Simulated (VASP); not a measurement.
A run of VASP 6.6.1 is set up as follows.

Contents of INCAR:

```
ALGO = Normal
EDIFF = 1E-6
ENCUT = 520
GGA = CA
ISIF = 2
ISMEAR = -1
LASPH = T
LCHARG = F
LREAL = F
LWAVE = F
NBANDS = 18
NELM = 80
PREC = Accurate
SIGMA = 0.03
```

The input KPOINTS:

```
k-points
0
Gamma
  13 13 13
```

POSCAR

```
Lu
1.0
    3.2028314110      0.0000000000      0.0000000000
    0.0000000000      3.2028314110      0.0000000000
    0.0000000000      0.0000000000      3.2028314110
Lu
1
Direct
    0.0000000000      0.0000000000      0.0000000000
```

Potentials or basis: VASP PAW PBE potentials, release 64 (Lu).

Launch:

```bash
$ cat potpaw_PBE.64/Lu/POTCAR > POTCAR
$ mpirun -np 1 vasp_std > vasp.out
```

(1) Estimate the pressure.

(2) What does it give for the band gap on the k mesh?

Answers

(1) -4.2 GPa.

(2) zero (an odd number of electrons rules out a gap without spin polarisation).

Caveat: the cell stands under tension; the PAW data sets were made with another functional, which shifts forces and pressure a little; spin-orbit coupling is left out, which moves the levels of the heavy elements.

The LDA single point behind this took 18 s of wall time on one MPI rank of Intel Xeon Platinum 8375C (Ice Lake). The host was shared, so the time is rough.
